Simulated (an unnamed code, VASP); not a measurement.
One calculation of PbSe, two programs

POSCAR

```
PbSe
1.0
    0.0000000000      3.1195892417      3.0821295345
    3.1195892417      0.0000000000      3.0821295345
    3.1195892417      3.1195892417      0.0000000000
Pb Se
1 1
Direct
    0.0000000000      0.0000000000      0.0000000000
    0.5000000000      0.5000000000      0.5000000000
```

File INCAR.step1:

```
  PREC = Accurate
  ENCUT = 520
  EDIFF = 1E-5
  ISMEAR = 0
  SIGMA = 0.01
  LREAL = False
  LASPH = True
  NELM = 100
  ALGO = Normal
  ISIF = 2
  LWAVE = True
  LCHARG = False
  NBANDS = 17
  GGA = PE
  KPAR = 2
```

The input INCAR.step2:

```
  PREC = Accurate
  ENCUT = 520
  EDIFF = 1E-6
  ISMEAR = 0
  SIGMA = 0.01
  LREAL = False
  LASPH = True
  NELM = 100
  ALGO = Normal
  ISIF = 2
  LWAVE = False
  LCHARG = False
  GGA = PE
  LHFCALC = True
  HFSCREEN = 0.2079
  PRECFOCK = Normal
  NBANDS = 17
  ISTART = 1
  KPAR = 2
```

The input KPOINTS:

```
regular mesh
0
Gamma
  6 6 6
```

Input for the unnamed code:

```yaml
crystal:
  lattice:
    - [0.0, 3.1195892417, 3.0821295345]
    - [3.1195892417, 0.0, 3.0821295345]
    - [3.1195892417, 3.1195892417, 0.0]
  atoms:
    - { symbol: Pb, position: [0.0, 0.0, 0.0] }
    - { symbol: Se, position: [0.5, 0.5, 0.5] }
kpoints:
  mp_grid: { grid: [6, 6, 6] }
  band_path:
    path:
      - [0.0, 0.0, 0.0]
      - [0.5, 0.0, 0.5]
      - [0.625, 0.25, 0.625]
      - [0.375, 0.375, 0.75]
      - [0.5, 0.5, 0.5]
      - [0.5, 0.25, 0.75]
      - [0.0, 0.0, 0.5]
    npoints: 1
hamiltonian:
  xc: hse06
scf:
  occupations: { method: fixed }
  n_extra_bands: 4
output:
  forces: true
  stress: true
  eigenvalues: true
```

Change from the starting cell: epitaxial xy strain +1.0%.

Alike in both runs: task single point; functional HSE06; k mesh 6 × 6 × 6; no spin polarisation.

```csv
,VASP,unnamed code
version,VASP 6.6.1,unnamed code
potentials or method,"VASP PAW PBE potentials, release 64 (Pb_d, Se)","plane waves, PAW"
plane-wave cutoff (eV),520,420
occupations,"gaussian, width 0.01 eV",fixed
valence electrons in the cell,20,30
```

```tsv
	VASP	unnamed code	unnamed code less VASP
gap on the k mesh at the Fermi level (eV)	0.86	0.85	-0.013
pressure (GPa)	-1.1	-1.0	+0.10
traceless stress, the component that is largest in VASP (GPa)	0.85	0.85	+0.004
```

VASP's potentials hold 20 valence electrons a cell and the unnamed code's 30, so a difference there can come from the potentials and not from the codes. The unnamed code's warnings: stress exchange threshold loose, stress scf threshold loose.

Spin-orbit coupling is off throughout.

Run times:

- unnamed code: 28 s of wall time on 1 NVIDIA H100 GPU, with 2 threads of an AMD EPYC 7R13 (Zen 3).

Each run was timed once on a host shared with other jobs, which can slow it. A time includes anything else that the run computed. The unnamed code was a development build.
